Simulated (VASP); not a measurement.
CoO: single point with PBE

Crystal: CoO.

```xyz
2
Lattice="0.0000 2.0779 2.0779 2.0779 0.0000 2.0779 2.0779 2.0779 0.0000" Properties=species:S:1:pos:R:3 pbc="T T T"
Co    0.0000    0.0000    0.0000
O     2.0779    2.0779    2.0779
```

This cell differs from its parent crystal: volume scaled by 1.040.

```yaml
Program: VASP 6.6.1
Task: single point
Functional: PBE
Potentials_or_basis: VASP PAW PBE potentials, release 64 (Co, O)
Cutoff: 520 eV
k_mesh: 14 × 14 × 14
Occupations: gaussian, width 0.05 eV
Spin: no spin polarisation
Dipole_correction: no
Further_INCAR_settings: ALGO = Normal; EDIFF = 1e-07; NBANDS = 14
```

- Pressure: -8.1 GPa

Levels at points of the mesh, in eV from the Fermi level:
```tsv
k point	band 4	band 5	band 6	band 7	band 8	band 9	band 10	band 11	band 12	band 13
(0.00, 0.00, 0.00)	-3.66	-1.59	-1.59	-1.59	-1.16	-1.16	1.69	17.26	19.23	19.23
(0.50, 0.00, 0.00)	-5.88	-0.58	-0.58	-0.26	1.71	1.71	5.49	10.31	14.40	14.40
(0.50, 0.50, 0.00)	-4.89	-2.79	-0.69	-0.25	-0.25	-0.10	7.01	10.36	12.70	16.96
```

Run time: 39 s on 1 thread of AMD EPYC 7R13, with other jobs on the host, peak memory 0.16 GiB.

Caveat: an odd number of electrons without spin polarisation forces a metal; a magnetic or distorted state may lie lower; the run has no spin polarisation; semilocal functionals often make such compounds metallic where correlation or magnetic order opens a gap, which also shifts bond lengths. Spin polarisation is off, so any magnetic state and its effect on volume and gap are missing.
